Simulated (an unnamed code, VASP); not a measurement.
## Two plane-wave programs on AsPt2

```xyz
6
Lattice="3.5851 0.0000 0.0000 0.0000 6.9767 0.0000 0.0000 0.0000 4.1059" Properties=species:S:1:pos:R:3 pbc="T T T"
As    0.0000    0.0000    0.0000
As    1.7925    3.4884    2.0529
Pt    0.8788    2.3442    0.0000
Pt    2.7063    4.6325    0.0000
Pt    2.6713    1.1442    2.0529
Pt    0.9138    5.8326    2.0529
```

Alike in both runs: functional PBE; k mesh 6 × 4 × 4; occupations gaussian, width 0.1 eV; no spin polarisation.

The unnamed code relaxed the structure, and its values are those at the end. VASP's run is a single point on that final structure, the one shown.

|  | VASP | unnamed code |
| --- | --- | --- |
| version | VASP 6.6.1 | unnamed code |
| potentials or method | VASP PAW PBE potentials, release 64 (As, Pt) | scalar-relativistic, plane waves, PAW |
| plane-wave cutoff (eV) | 520 | 420 |
| valence electrons in the cell | 50 | 102 |

```csv
,VASP,unnamed code,unnamed code less VASP
gap on the k mesh at the Fermi level (eV),none,none,-
pressure (GPa),-0.1,-0.1,-0.03
rms of the force components (eV/Å),0.006,0.007,+0.0004
```

A gap of «none» marks a metal or a gap that the smearing closes. VASP's potentials hold 50 valence electrons a cell and the unnamed code's 102, so a difference there can come from the potentials and not from the codes.

The k mesh is coarse, so the values compare programs but aren't converged. Neither program's run includes spin-orbit coupling.

Run times:

|  | unnamed code | VASP |
| --- | --- | --- |
| wall time | 45 s | not given |
| run on | 1 thread | 1 core |
| processor | Intel Xeon Platinum 8488C (Sapphire Rapids) | virtual AMD Turin |
| launch command | `dft run input.yaml --threads 1 --pin off --max-ram 2560MiB --backend cpu --events-out ev --progress --plain --runs-dir out` | `mpirun -np 1 vasp_std > vasp.out` |

Each time is that of a single run on a host shared with other jobs, which can slow it. The unnamed code's time covers its whole relaxation, of 4 steps. The unnamed code was a development build.
